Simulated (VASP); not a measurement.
# Ge in VASP: a series of runs, part 2 of 2

VASP 6.6.1.

**4. Single point, PBEsol**

This run uses another cell than the first one, of 22.19 Å³/atom.

Input file INCAR:

```
PREC = Accurate ; ENCUT = 500
EDIFF = 1E-6 ; ISMEAR = -1
SIGMA = 0.05 ; LREAL = F
LASPH = T ; NELM = 120
ALGO = Normal ; ISIF = 2
LWAVE = F ; LCHARG = T
GGA = PS ; LELF = T
LVHAR = T ; NBANDS = 21
GGA_COMPAT = F
```

Input file KPOINTS:

```
regular mesh
0
Gamma
  6 6 6
```

Input file POSCAR:

```
Ge
1.0
    0.0000000000      2.8006209000      2.8289100000
    2.8006209000      0.0000000000      2.8289100000
    2.8006209000      2.8006209000      0.0000000000
Ge
2
Direct
    0.0000000000      0.0000000000      0.0000000000
    0.2500000000      0.2500000000      0.2500000000
```

Potentials or basis: VASP PAW PBE potentials, release 64 (Ge_d).

Started as:

```bash
cat potpaw_PBE.64/Ge_d/POTCAR > POTCAR
mpirun -np 1 vasp_std > vasp.out
```

OUTCAR:

```text
PREC = Accurate
   ENCUT = 500
   EDIFF = 1E-6
   ISMEAR = -1
   LREAL = F
   LASPH = T
   NELM = 120
   ISIF = 2
   GGA = PS

 ion  position               nearest neighbor table
   1  0.000  0.000  0.000-   2 2.43   2 2.43   2 2.43   2 2.43
   2  0.250  0.250  0.250-   1 2.43   1 2.43   1 2.43   1 2.43

  LATTYP: Found a body centered tetragonal cell.
 ALAT       =     3.9606760598
 C/A-ratio  =     1.4284985479

  Lattice vectors:

 A1 = (  -2.8006209000,   0.0000000000,   2.8289100000)
[... 188 lines left out ...]
      1     -19.7249      2.00000
      2     -19.7249      2.00000
      3     -19.7223      2.00000
      4     -19.6865      2.00000
      5     -19.6855      2.00000
      6     -19.4657      2.00000
[... 565 lines left out ...]
     20      16.7944      0.00000
     21      17.1976      0.00000

 [... further k-points ...]
[... 5 lines left out ...]
  --------------------------------------------------------------------------------------
  -------------------------------------------------------------------------------------
  Total        0.5971263      0.5971263      0.3974386      0.0000000     -0.0000000      0.0000000
  in kB       21.5585235     21.5585235     14.3490402      0.0000000     -0.0000000      0.0000000
  external PRESSURE =      19.1553624 kB  Pullay stress =       0.0000000 kB

 VOLUME and BASIS-vectors are now :
 -----------------------------------------------------------------------------
  energy-cutoff  :      500.00
  volume of cell :       44.38
      direct lattice vectors                 reciprocal lattice vectors
     0.000000000  2.800620900  2.828910000    -0.178531839  0.178531839  0.176746521
     2.800620900  0.000000000  2.828910000     0.178531839 -0.178531839  0.176746521
     2.800620900  2.800620900  0.000000000     0.178531839  0.178531839 -0.176746521

 POSITION                                       TOTAL-FORCE (eV/Angst)
 -----------------------------------------------------------------------------------
      0.00000      0.00000      0.00000        -0.000000     -0.000000      0.000000
      1.40031      1.40031      1.41446         0.000000      0.000000     -0.000000
 -----------------------------------------------------------------------------------
    total drift:                                0.000000      0.000000      0.000000

  FREE ENERGIE OF THE ION-ELECTRON SYSTEM (eV)
  ---------------------------------------------------
  free  energy   TOTEN  =        -9.8195155761 eV

  energy  without entropy=       -9.8179994539  energy(sigma->0) =       -9.81875752
```

OSZICAR:

```text
N       E                     dE             d eps       ncg     rms          rms(c)
DAV:   1     0.186603676129E+03    0.18660E+03   -0.14102E+04  1428   0.356E+03
DAV:   2     0.177066371693E+02   -0.16890E+03   -0.16287E+03  1270   0.614E+02
DAV:   3    -0.908347954989E+01   -0.26790E+02   -0.26607E+02  1435   0.142E+02
DAV:   4    -0.997099702836E+01   -0.88752E+00   -0.88704E+00  1430   0.304E+01
DAV:   5    -0.998544080162E+01   -0.14444E-01   -0.14443E-01  1415   0.426E+00    0.338E+00
DAV:   6    -0.987208431112E+01    0.11336E+00   -0.36853E-02  1682   0.225E+00    0.193E+00
DAV:   7    -0.981824330881E+01    0.53841E-01   -0.64348E-02  1358   0.248E+00    0.162E-01
DAV:   8    -0.981940874858E+01   -0.11654E-02   -0.76054E-03  1451   0.120E+00    0.492E-02
DAV:   9    -0.981950055389E+01   -0.91805E-04   -0.27811E-04  1533   0.266E-01    0.110E-02
DAV:  10    -0.981951482158E+01   -0.14268E-04   -0.21856E-05  1420   0.419E-02    0.552E-03
DAV:  11    -0.981951597512E+01   -0.11535E-05   -0.51116E-06  1730   0.355E-02    0.171E-03
DAV:  12    -0.981951557614E+01    0.39898E-06   -0.99351E-07   870   0.196E-02
   1 F= -.98195156E+01 E0= -.98187575E+01  d E =-.151612E-02
```

Wall time 27 s (1 thread of Intel Xeon 8481C, shared host); peak memory 0.17 GiB.

What came out:

```
Free energy            : -9.8195 eV
Pressure               : 1.9 GPa
Band gap on the k mesh : 0.15 eV
```

Stress tensor (GPa, compression positive):
```
2.16 0.00 0.00
0.00 2.16 0.00
0.00 0.00 1.43
```

Caveat: the PAW data sets were made with another functional, which shifts forces and pressure a little.

**5. Single point, PBEsol**

This run uses another cell than the first one, of 22.64 Å³/atom.

Input file INCAR:

```
PREC = Accurate
ENCUT = 500
EDIFF = 1E-6
ISMEAR = -1
SIGMA = 0.05
LREAL = False
LASPH = True
NELM = 120
ALGO = Normal
ISIF = 2
LWAVE = False
LCHARG = False
GGA = PS
NBANDS = 21
GGA_COMPAT = False
```

KPOINTS is that of step 4.

Input file POSCAR:

```
Ge
1.0
    0.0000000000      2.8289100000      2.8289100000
    2.8289100000      0.0000000000      2.8289100000
    2.8289100000      2.8289100000      0.0000000000
Ge
2
Direct
    0.0000000000      0.0000000000      0.0000000000
    0.2500000000      0.2500000000      0.2500000000
```

Started as:

```bash
cat potpaw_PBE.64/Ge_d/POTCAR > POTCAR
mpirun -np 1 vasp_std > vasp.out
```

Wall time 17 s (1 thread of Intel Xeon 8481C, shared host); peak memory 0.16 GiB.

It converged, with:

```yaml
Free_energy: -9.8276 eV
Pressure: 0.2 GPa
Band_gap_on_the_k_mesh: zero (filled and empty bands touch)
```

Levels at points of the mesh, in eV from the Fermi level:
| k point | band 12 | band 13 | band 14 | band 15 | band 16 | band 17 |
| --- | --- | --- | --- | --- | --- | --- |
| (0.00, 0.00, 0.00) | -0.03 | -0.02 | -0.02 | -0.02 | 2.50 | 2.50 |
| (0.50, 0.00, 0.00) | -7.65 | -1.43 | -1.43 | 0.10 | 3.68 | 3.68 |
| (0.50, 0.50, 0.00) | -8.93 | -3.11 | -3.11 | 0.64 | 0.64 | 9.47 |

Caveat: semilocal functionals underestimate gaps, and a narrow one can read as zero; the PAW data sets were made with another functional, which shifts forces and pressure a little.

**6. Summary**

```csv
cell,gap on the mesh (eV),pressure (GPa)
"a = 3.941, b = 3.941, c = 3.881 Å, angles 60.5, 60.5, 59.0°, 2 atoms",0.21,5.3
"a = 4.061, b = 4.061, c = 4.121 Å, angles 59.5, 59.5, 61.0°, 2 atoms",none,-3.3
"a = 3.981, b = 3.981, c = 3.961 Å, angles 60.2, 60.2, 59.7°, 2 atoms",0.15,1.9
"a = 4.001 Å, angles 60.0°, 2 atoms",none,0.2
```

Alike in all rows: task single point; level PBEsol; potentials or basis VASP PAW PBE potentials, release 64 (Ge_d); no spin polarisation; k mesh 6 × 6 × 6; cutoff (eV) 500; smearing fermi-dirac 0.05 eV.

Caveats: the PAW data sets were made with another functional, which shifts forces and pressure a little; semilocal functionals underestimate gaps, and a narrow one can read as zero (at least some runs); the cell stands under pressure (at least some runs); the cell stands under tension (at least some runs).

Absolute energies hang on the potentials; compare differences alone.

**7. Comparison with measurements**

Step 5. Measured gap of Ge: 0.666 eV (indirect; 293 K; “Electronic and optical properties of SixGe1-x-ySny alloys lattice-matched to Ge”, 2021, arxiv:2109.02782). This calculation gives 0.00 eV (-0.67 eV). 3 values of this kind are on record (0.666 to 0.807 eV); this one was drawn at random among those near their median. Spin-orbit coupling on Ge is left out. The value is that of PBEsol on a finite k mesh, which can miss the band edges, without temperature or zero-point motion. Semilocal functionals fall short of measured gaps as a rule.
